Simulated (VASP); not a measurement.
Wanted: the native input for a VASP 6.6.1 run.

| Item | Value |
| --- | --- |
| Task | single point |
| Functional | LDA |
| Potentials or basis | VASP PAW LDA potentials, release 64 (Hf_pv, S, Te) |
| Cutoff | 400 eV |
| k mesh | 6 × 6 × 1 |
| Occupations | gaussian, width 0.01 eV |
| Spin | no spin polarisation |
| Dipole correction | yes |
| Further INCAR settings | ALGO = Normal; EDIFF = 1e-06; NBANDS = 18; NELMDL = -8 |

The structure of HfTeS lies in POSCAR:

```
HfTeS
1.0
    3.7226339631      0.0000000000      0.0000000000
   -1.8613169815      3.2238955810      0.0000000000
    0.0000000000      0.0000000000     31.4195470384
Hf S Te
1 1 1
Direct
    0.3333333333      0.6666666667      0.2926244316
    0.6666666667      0.3333333333      0.3367485696
    0.6666666667      0.3333333333      0.2299646579
```

One way to write it, as run:

INCAR

```
SYSTEM = HfTeS
  ALGO = Normal
  DIPOL = 0.5 0.5 0.286
  EDIFF = 1E-6
  ENCUT = 400
  GGA_COMPAT = .False.
  IDIPOL = 3
  ISIF = 2
  ISMEAR = 0
  LASPH = .True.
  LCHARG = .False.
  LDIPOL = .True.
  LREAL = .False.
  LWAVE = .False.
  NBANDS = 18
  NELM = 120
  NELMDL = -8
  PREC = Accurate
  SIGMA = 0.01
```

KPOINTS

```
k-points
0
Gamma
  6 6 1
  0 0 0
```

Potentials or basis: VASP PAW LDA potentials, release 64 (Hf_pv, S, Te).

Launch:

```bash
$ cat potpaw_LDA.64/Hf_pv/POTCAR potpaw_LDA.64/S/POTCAR potpaw_LDA.64/Te/POTCAR > POTCAR
$ mpirun -np 1 vasp_std > vasp.out
```

Results of the run:

```json
{
  "Largest force": "0.543 eV/Å",
  "Band gap on the k mesh": "0.20 eV (least direct gap 0.68 eV)"
}
```

Caveat: semilocal functionals underestimate gaps, and a narrow one can read as zero; spin-orbit coupling is left out, which moves the levels of the heavy elements.

Wall time 42 s on 1 thread of Intel Xeon 8481C, on a shared host, peak memory 0.28 GiB.
